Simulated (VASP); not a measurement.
Write the native input for VASP 6.6.1 that does the following.

| Item | Value |
| --- | --- |
| Task | single point |
| Functional | RPBE |
| Potentials or basis | VASP PAW PBE potentials, release 64 (Ta_pv) |
| Cutoff | 500 eV |
| k mesh | 8 × 8 × 8 |
| Occupations | gaussian, width 0.1 eV |
| Spin | no spin polarisation |
| Dipole correction | no |
| Further INCAR settings | ALGO = Normal; EDIFF = 1e-06; NBANDS = 12 |

The structure of Ta lies in POSCAR:

```
Ta
1.0
   -1.6549278100      1.6549278100      1.6549278100
    1.6549278100     -1.6549278100      1.6549278100
    1.6549278100      1.6549278100     -1.6549278100
Ta
1
Direct
    0.0000000000      0.0000000000      0.0000000000
```

The input as run:

INCAR

```
SYSTEM = Ta
PREC = Accurate
ENCUT = 500
EDIFF = 1E-6
ISMEAR = 0
SIGMA = 0.1
LREAL = .FALSE.
LASPH = .TRUE.
NELM = 120
ALGO = Normal
ISIF = 2
LWAVE = .FALSE.
LCHARG = .FALSE.
GGA = RP
NBANDS = 12
GGA_COMPAT = .FALSE.
```

KPOINTS

```
Automatic mesh
0
G
  8 8 8
  0 0 0
```

Potentials or basis: VASP PAW PBE potentials, release 64 (Ta_pv).

Launch:

```console
$ cat potpaw_PBE.64/Ta_pv/POTCAR > POTCAR
$ mpirun -np 1 vasp_std > vasp.out
```

Results of the run:

```
Pressure               : 3.1 GPa
Band gap on the k mesh : zero (an odd number of electrons rules out a gap without spin polarisation)
```

Caveat: the cell stands under pressure; the PAW data sets were made with another functional, which shifts forces and pressure a little; spin-orbit coupling is left out, which moves the levels of the heavy elements.

It took 4.8 s on 1 thread of Intel(R) Xeon(R) Processor (Emerald Rapids), on a shared host, peak memory 0.14 GiB.
